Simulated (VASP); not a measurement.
# Mg2GeN3 (P-3m1) in VASP: single point with PBE

Aim: the single point of Mg2GeN3 with PBE.

All numbers are computed with VASP 6.6.1; they aren't measurements. Logs are shortened: lines on timing, memory, paths and dates and some standing lists are left out, and cuts for length are marked.

### Step 1. The cell of the first run

The typed cell holds 6 atoms: a = 5.168 Å, b = 5.168 Å, c = 3.125 Å, α = 90.00°, β = 90.00°, γ = 120.00°.

The cell was generated, and may not be a known phase.

### Step 2. Single point, PBE

INCAR

```
ALGO     = Normal         # electronic algorithm
EDIFF    = 1E-6           # SCF threshold, eV
ENCUT    = 600            # plane-wave cutoff, eV
GGA      = PE             # functional
GGA_COMPAT= F            
ISIF     = 2              # what is computed and relaxed
ISMEAR   = 0              # smearing method
LASPH    = T              # aspherical terms in the spheres
LCHARG   = F              # write CHGCAR
LREAL    = F              # projectors in reciprocal space
LWAVE    = F              # write WAVECAR
NBANDS   = 26             # bands
NELM     = 120            # most SCF steps
PREC     = Accurate       # precision mode
SIGMA    = 0.2            # smearing width, eV
```

KPOINTS

```
k-points
0
Gamma
  4 4 3
```

POSCAR

```
Mg2GeN3
1.0
    5.1678137282      0.0000000000      0.0000000000
   -2.5839068641      4.4754579706      0.0000000000
    0.0000000000      0.0000000000      3.1246154766
Mg Ge N
2 1 3
Direct
    0.6666666667      0.3333333333      0.5007708935
    0.3333333333      0.6666666667      0.4992291065
    0.0000000000      0.0000000000      0.5000000000
    0.5000000000      0.5000000000      0.0000000000
    0.0000000000      0.5000000000      0.0000000000
    0.5000000000      0.0000000000      0.0000000000
```

Potentials or basis: VASP PAW PBE potentials, release 64 (Mg, Ge_d, N).

On the command line:

```sh
> cat potpaw_PBE.64/Mg/POTCAR potpaw_PBE.64/Ge_d/POTCAR potpaw_PBE.64/N/POTCAR > POTCAR
> mpirun -np 1 vasp_std > vasp.out
```

OUTCAR:

```text
EDIFF = 1E-6
   ENCUT = 600
   GGA = PE
   ISIF = 2
   ISMEAR = 0
   LASPH = T
   LREAL = F
   NELM = 120
   PREC = Accurate

 ion  position               nearest neighbor table
   1  0.667  0.333  0.501-   6 2.16   5 2.16   4 2.16   6 2.16   5 2.16   4 2.16   3 2.98   3 2.98
                             3 2.98   2 2.98   2 2.98   2 2.98
   2  0.333  0.667  0.499-   6 2.16   5 2.16   4 2.16   6 2.16   5 2.16   4 2.16   3 2.98   3 2.98
                             3 2.98   1 2.98   1 2.98   1 2.98
   3  0.000  0.000  0.500-   1 2.98   2 2.98   2 2.98   1 2.98   1 2.98   2 2.98
   4  0.500  0.500  0.000-   1 2.16   2 2.16   1 2.16   2 2.16
   5  0.000  0.500  0.000-   1 2.16   2 2.16   1 2.16   2 2.16
   6  0.500  0.000  0.000-   1 2.16   2 2.16   1 2.16   2 2.16

  LATTYP: Found a hexagonal cell.
 ALAT       =     5.1678137282
 C/A-ratio  =     0.6046300507

  Lattice vectors:

 A1 = (   5.1678137282,   0.0000000000,   0.0000000000)
 A2 = (  -2.5839068641,   4.4754579706,   0.0000000000)
 A3 = (   0.0000000000,   0.0000000000,   3.1246154766)

Analysis of symmetry for initial positions (statically):
=====================================================================
 Subroutine PRICEL returns:
 Original cell was already a primitive cell.

 Routine SETGRP: Setting up the symmetry group for a
 hexagonal supercell.

 Subroutine GETGRP returns: Found 12 space group operations
 (whereof 12 operations were pure point group operations)
 out of a pool of 24 trial point group operations.

The static configuration has the point symmetry D_3d.

Analysis of symmetry for dynamics (positions and initial velocities):
=====================================================================
 Subroutine PRICEL returns:
 Original cell was already a primitive cell.

 Routine SETGRP: Setting up the symmetry group for a
 hexagonal supercell.

 Subroutine GETGRP returns: Found 12 space group operations
 (whereof 12 operations were pure point group operations)
 out of a pool of 24 trial point group operations.

The dynamic configuration has the point symmetry D_3d.

 Subroutine INISYM returns: Found 12 space group operations
 (whereof 12 operations are pure point group operations),
 and found     1 'primitive' translations

----------------------------------------------------------------------------------------

                                     Primitive cell

  volume of cell :      72.2671

  direct lattice vectors                    reciprocal lattice vectors
     5.167813728  0.000000000  0.000000000     0.193505427  0.111720410  0.000000000
    -2.583906864  4.475457971  0.000000000     0.000000000  0.223440820  0.000000000
     0.000000000  0.000000000  3.124615477     0.000000000  0.000000000  0.320039380

  length of vectors
     5.167813728  5.167813728  3.124615477     0.223440820  0.223440820  0.320039380

  position of ions in fractional coordinates (direct lattice)
     0.666666667  0.333333333  0.500770893
     0.333333333  0.666666667  0.499229107
     0.000000000  0.000000000  0.500000000
     0.500000000  0.500000000  0.000000000
     0.000000000  0.500000000  0.000000000
     0.500000000  0.000000000  0.000000000

  ion indices of the primitive-cell ions
   primitive index   ion index
                 1           1
                 2           2
                 3           3
                 4           4
                 5           5
                 6           6

----------------------------------------------------------------------------------------

 KPOINTS: k-points

Automatic generation of k-mesh.
 Grid dimensions read from file:
 generate k-points for:    4    4    3

 Generating k-lattice:

  Cartesian coordinates                     Fractional coordinates (reciprocal lattice)
     0.048376357  0.027930103  0.000000000     0.250000000  0.000000000  0.000000000
     0.000000000  0.055860205  0.000000000     0.000000000  0.250000000  0.000000000
     0.000000000  0.000000000  0.106679793     0.000000000  0.000000000  0.333333333

  Length of vectors
     0.055860205  0.055860205  0.106679793

  Shift w.r.t. Gamma in fractional coordinates (k-lattice)
     0.000000000  0.000000000  0.000000000

 Subroutine IBZKPT returns following result:
 ===========================================

 Found      9 irreducible k-points:

 Following reciprocal coordinates:
            Coordinates               Weight
  0.000000  0.000000  0.000000      1.000000
  0.250000  0.000000  0.000000      6.000000
  0.500000  0.000000  0.000000      3.000000
  0.250000  0.250000  0.000000      6.000000
  0.000000  0.000000  0.333333      2.000000
  0.250000  0.000000  0.333333      6.000000
  0.000000  0.250000  0.333333      6.000000
  0.500000  0.000000  0.333333      6.000000
  0.250000  0.250000  0.333333     12.000000
   k-points           NKPTS =      9   k-points in BZ     NKDIM =      9   number of bands    NBANDS=     26
   number of dos      NEDOS =    301   number of ions     NIONS =      6
   total plane-waves  NPLWV =  49392
   dimension x,y,z NGX =    42 NGY =   42 NGZ =   28
   dimension x,y,z NGXF=    84 NGYF=   84 NGZF=   56
   ions per type =               2   1   3
   NGX,Y,Z   is equivalent  to a cutoff of  13.51, 13.51, 14.90 a.u.
   NGXF,Y,Z  is equivalent  to a cutoff of  27.02, 27.02, 29.79 a.u.
 SYSTEM =  unknown system
   PREC   = accura    normal or accurate (medium, high low for compatibility)
   ISTART =      0    job   : 0-new  1-cont  2-samecut
   ICHARG =      2    charge: 1-file 2-atom 10-const
   ISPIN  =      1    spin polarized calculation?
   LNONCOLLINEAR =      F non collinear calculations
   LSORBIT =      F    spin-orbit coupling
   LASPH  =      T    aspherical Exc in radial PAW
   ENCUT  =  600.0 eV  44.10 Ry    6.64 a.u.  10.32 10.32  6.24*2*pi/ulx,y,z
   NELM   =    120;   NELMIN=  2; NELMDL= -5     # of ELM steps
   EDIFF  = 0.1E-05   stopping-criterion for ELM
   LREAL  =      F    real-space projection
   EDIFFG = 0.1E-04   stopping-criterion for IOM
   NSW    =      0    number of steps for IOM
   IBRION =     -1    ionic relax: 0-MD 1-quasi-New 2-CG
   NFREE  =      0    steps in history (QN), initial steepest desc. (CG)
   ISIF   =      2    stress and relaxation
   ISYM   =      2    0-nonsym 1-usesym 2-fastsym
   POTIM  = 0.5000    time-step for ionic-motion
   TEBEG  =    0.0;   TEEND  =   0.0 temperature during run
   PSTRESS=    0.0 pullay stress
   NELECT =      33.0000    total number of electrons
   NUPDOWN=      -1.0000    fix difference up-down
   EMIN   =  10.00;   EMAX   =-10.00  energy-range for DOS
   EFERMI =   0.00;   METHOD = LEGACY
   ISMEAR =     0;   SIGMA  =   0.20  broadening in eV -4-tet -1-fermi 0-gaus
   EFERMI_NEDOS =   21; number of points for ismear=-14 and -15
   IALGO  =     38    algorithm
   IMIX   =      4    mixing-type and parameters
     AMIX     =   0.40;   BMIX     =  1.00
     AMIX_MAG =   1.60;   BMIX_MAG =  1.00
  volume/ion in A,a.u.               =      12.04        81.28
  Fermi-wavevector in a.u.,A,eV,Ry     =   1.260663  2.382309 21.623364  1.589272
  Thomas-Fermi vector in A             =   2.394162
   LORBIT       =      0    0 simple, 1 ext, 2 COOP (PROOUT), +10 PAW based schemes
   GGA     = PE    functional components
   LHFCALC =     F    Hartree Fock is set to
   AEXX    =    0.0000 exact exchange contribution
   IVDW    =     0    specifies the selected vdW correction
   LEPSILON=     F    determine dielectric tensor
   LRPA    =     F    only Hartree local field effects (RPA)
 non-spin polarized calculation
 Gauss-broadening in eV      SIGMA  =   0.20
  energy-cutoff  :      600.00
  volume of cell :       72.27
 maximum number of plane-waves:      2442
 NGX is ok and might be reduce to    42
   NGX = 21   NGY = 21   NGZ = 13

 number of electron      32.9999989 magnetization

 Free energy of the ion-electron system (eV)
  ---------------------------------------------------
  ext. energy  EPLUGINS =         0.00000000
  ---------------------------------------------------
  free energy    TOTEN  =       -27.88485062 eV

  energy without entropy =      -27.79889947  energy(sigma->0) =      -27.84187504

 E-fermi :   4.4590     XC(G=0): -10.8361

 val. band max:        4.4481014002   @ k =   0.2500   0.2500   0.3333
 cond. band min:       4.6437365884   @ k =   0.2500   0.2500   0.0000
 fundamental gap:      0.1956351882
 Fermi energy:         4.4590453605

 k-point     1 :       0.0000    0.0000    0.0000
  band No.  band energies     occupation
      1     -20.8177      2.00000
      2     -20.8163      2.00000
      3     -20.8163      2.00000
      4     -20.7727      2.00000
      5     -20.7727      2.00000
      6     -10.6729      2.00000
[... 18 lines left out ...]
     25      16.3992      0.00000
     26      16.8438      0.00000

 k-point     2 :       0.2500    0.0000    0.0000
  band No.  band energies     occupation
      1     -20.8176      2.00000
      2     -20.8163      2.00000
      3     -20.8160      2.00000
      4     -20.7727      2.00000
      5     -20.7727      2.00000
      6     -10.3888      2.00000
[... 18 lines left out ...]
     25      15.7702      0.00000
     26      16.7657      0.00000

 k-point     3 :       0.5000    0.0000    0.0000
  band No.  band energies     occupation
      1     -20.8175      2.00000
      2     -20.8163      2.00000
      3     -20.8158      2.00000
      4     -20.7727      2.00000
      5     -20.7727      2.00000
      6      -9.8342      2.00000
[... 137 lines left out ...]
 k-point     8 :       0.5000    0.0000    0.3333
  band No.  band energies     occupation
      1     -20.8146      2.00000
      2     -20.8142      2.00000
      3     -20.7868      2.00000
      4     -20.7865      2.00000
      5     -20.7758      2.00000
      6      -9.2538      2.00000
[... 18 lines left out ...]
     25      14.6266      0.00000
     26      15.8290      0.00000

 k-point     9 :       0.2500    0.2500    0.3333
  band No.  band energies     occupation
      1     -20.8145      2.00000
      2     -20.8143      2.00000
      3     -20.7867      2.00000
      4     -20.7866      2.00000
      5     -20.7758      2.00000
      6      -9.2840      2.00000
[... 18 lines left out ...]
     25      14.9574      0.00000
     26      15.2213      0.00000

------------------------ aborting loop because EDIFF is reached ----------------------------------------

  FORCE on cell =-STRESS in cart. coord.  units (eV):
  Direction    XX          YY          ZZ          XY          YZ          ZX
  --------------------------------------------------------------------------------------
  -------------------------------------------------------------------------------------
  Total        0.1684494      0.1684494     -0.3423240      0.0000000      0.0000000      0.0000000
  in kB        3.7345571      3.7345571     -7.5893914      0.0000000      0.0000000      0.0000000
  external PRESSURE =      -0.0400924 kB  Pullay stress =       0.0000000 kB

 VOLUME and BASIS-vectors are now :
 -----------------------------------------------------------------------------
  energy-cutoff  :      600.00
  volume of cell :       72.27
      direct lattice vectors                 reciprocal lattice vectors
     5.167813728  0.000000000  0.000000000     0.193505427  0.111720410  0.000000000
    -2.583906864  4.475457971  0.000000000     0.000000000  0.223440820  0.000000000
     0.000000000  0.000000000  3.124615477     0.000000000  0.000000000  0.320039380

 POSITION                                       TOTAL-FORCE (eV/Angst)
 -----------------------------------------------------------------------------------
      2.58391      1.49182      1.56472         0.000000      0.000000     -0.021811
     -0.00000      2.98364      1.55990        -0.000000     -0.000000      0.021811
      0.00000      0.00000      1.56231        -0.000000      0.000000      0.000000
      1.29195      2.23773      0.00000        -0.000000      0.000000      0.000000
     -1.29195      2.23773      0.00000        -0.000000      0.000000      0.000000
      2.58391      0.00000      0.00000        -0.000000      0.000000      0.000000
 -----------------------------------------------------------------------------------
    total drift:                                0.000000      0.000000     -0.000000

  FREE ENERGIE OF THE ION-ELECTRON SYSTEM (eV)
  ---------------------------------------------------
  free  energy   TOTEN  =       -27.8848506156 eV

  energy  without entropy=      -27.7988994671  energy(sigma->0) =      -27.84187504
```

Run time: 28 s. Hardware: 1 thread of Intel Xeon 8481C, shared host; peak memory 0.22 GiB.

What came out:

| Quantity | Value |
| --- | --- |
| Free energy | -27.8849 eV |
| Pressure | 0.0 GPa |
| Largest force | 0.022 eV/Å |
| Band gap on the k mesh | zero (an odd number of electrons rules out a gap without spin polarisation) |

Forces on the atoms (eV/Å):
```
Mg   0.000  0.000 -0.022
Mg   0.000  0.000  0.022
Ge   0.000  0.000  0.000
N    0.000  0.000  0.000
N    0.000  0.000  0.000
N    0.000  0.000  0.000
```

Caveat: the k points lie up to 0.67 Å⁻¹ apart, too coarse for converged energies and pressures of a metal; an odd number of electrons without spin polarisation forces a metal; a magnetic or distorted state may lie lower.

The gap in the log of VASP goes by the Fermi energy; the results here count the filled bands.